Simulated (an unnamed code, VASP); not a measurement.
# CsBr2: VASP beside the unnamed code

File INCAR:

```
PREC = Accurate ; ENCUT = 600
EDIFF = 1E-7 ; ISMEAR = 0
SIGMA = 0.1 ; LREAL = False
LASPH = True ; NELM = 60
ALGO = Normal ; ISIF = 3
LWAVE = False ; LCHARG = False
GGA = PE ; IBRION = 2
NSW = 100 ; EDIFFG = -0.01
```

KPOINTS

```
regular mesh
0
Gamma
  10 10 10
```

The input POSCAR:

```
CsBr2
1.0
    0.0000000000      4.2373718000      4.2373718000
    4.2373718000      0.0000000000      4.2373718000
    4.2373718000      4.2373718000      0.0000000000
Cs Br
1 2
Direct
    0.0000000000      0.0000000000      0.0000000000
    0.2500000000      0.2500000000      0.2500000000
    0.7500000000      0.7500000000      0.7500000000
```

Input for the unnamed code:

```yaml
crystal:
  lattice:
    - [0.0, 4.2373718, 4.2373718]
    - [4.2373718, 0.0, 4.2373718]
    - [4.2373718, 4.2373718, 0.0]
  atoms:
    - { symbol: Cs, position: [0.0, 0.0, 0.0] }
    - { symbol: Br, position: [0.25, 0.25, 0.25] }
    - { symbol: Br, position: [0.75, 0.75, 0.75] }
basis:
  ecutwfc: 420
kpoints:
  mp_grid: { grid: [10, 10, 10] }
hamiltonian:
  xc: pbe
scf:
  occupations: { method: gaussian, width: 0.1 }
output:
  forces: true
  stress: true
  eigenvalues: true
relax:
  adjacent_minimum: "off"
  f_tol: 0.01
  max_steps: 80
  cell: { stress_tol: 0.05 }
```

Alike in both runs: task relaxation of cell and atoms; functional PBE; k mesh 10 × 10 × 10; occupations gaussian, width 0.1 eV; no spin polarisation.

|  | VASP | unnamed code |
| --- | --- | --- |
| version | VASP 6.6.1 | unnamed code |
| potentials or method | VASP PAW PBE potentials, release 64 (Cs_sv, Br) | scalar-relativistic, plane waves, PAW |
| plane-wave cutoff (eV) | 600 | 420 |
| valence electrons in the cell | 23 | 23 |

|  | VASP | unnamed code | unnamed code less VASP |
| --- | --- | --- | --- |
| gap on the k mesh at the Fermi level, each at its own relaxed structure (eV) | none | none | - |
| relaxed volume (Å³/atom) | 51.45 | 51.35 | -0.102 |
| relaxed length of the cell vector where the two differ most in proportion (Å) | 6.021 | 6.017 | -0.0040 |

A gap of «none» marks a metal or a gap that the smearing closes.

Neither program's run includes spin-orbit coupling.

Cost of the runs:

|  | VASP | unnamed code |
| --- | --- | --- |
| wall time | not given | 28 s |
| run on | 1 core | 1 thread |
| processor | Intel Xeon Platinum 8175M (Skylake/Cascade Lake) | Arm Neoverse V2 |
| launch command | `mpirun -np 1 vasp_std > vasp.out` | `dft run input.yaml --threads 1 --pin off --max-ram 2560MiB --backend cpu --events-out ev --progress --plain --runs-dir out` |

Each run was timed once on a host shared with other jobs, which can slow it. The unnamed code's time covers its whole relaxation, of 4 steps. The unnamed code was a development build.
